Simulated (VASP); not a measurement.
Here is a VASP 6.6.1 calculation.

The input INCAR:

```
ALGO = Normal
EDIFF = 1E-6
ENCUT = 500
GGA = CA
GGA_COMPAT = F
ISIF = 2
ISMEAR = 0
LASPH = T
LCHARG = T
LELF = T
LREAL = F
LVHAR = T
LWAVE = F
NBANDS = 19
NELM = 120
PREC = Accurate
SIGMA = 0.05
```

File KPOINTS:

```
k-points
0
Gamma
  8 8 8
```

File POSCAR:

```
YIn
1.0
    3.7844287597      0.0000000000      0.0000000000
    0.0000000000      3.7844287597      0.0000000000
    0.0000000000      0.0000000000      3.7844287597
Y In
1 1
Direct
    0.5000000000      0.5000000000      0.5000000000
    0.0000000000      0.0000000000      0.0000000000
```

Potentials or basis: VASP PAW LDA potentials, release 64 (Y_sv, In_d).

The run is started by

```sh
$ cat potpaw_LDA.64/Y_sv/POTCAR potpaw_LDA.64/In_d/POTCAR > POTCAR
$ mpirun -np 1 vasp_std > vasp.out
```

Q: Estimate the band gap on the k mesh.

A: Zero (bands 12 and 13 overlap by 2.65 eV).

Q: What does it give for the pressure?

A: -5.3 GPa.

Caveat: the cell stands under tension; spin-orbit coupling is left out, which moves the levels of the heavy elements.

The LDA single point behind this (2 atoms in its input) needed 29 s of wall time on one MPI rank of Intel Xeon 8481C. The host was shared with other jobs, which can slow a run.
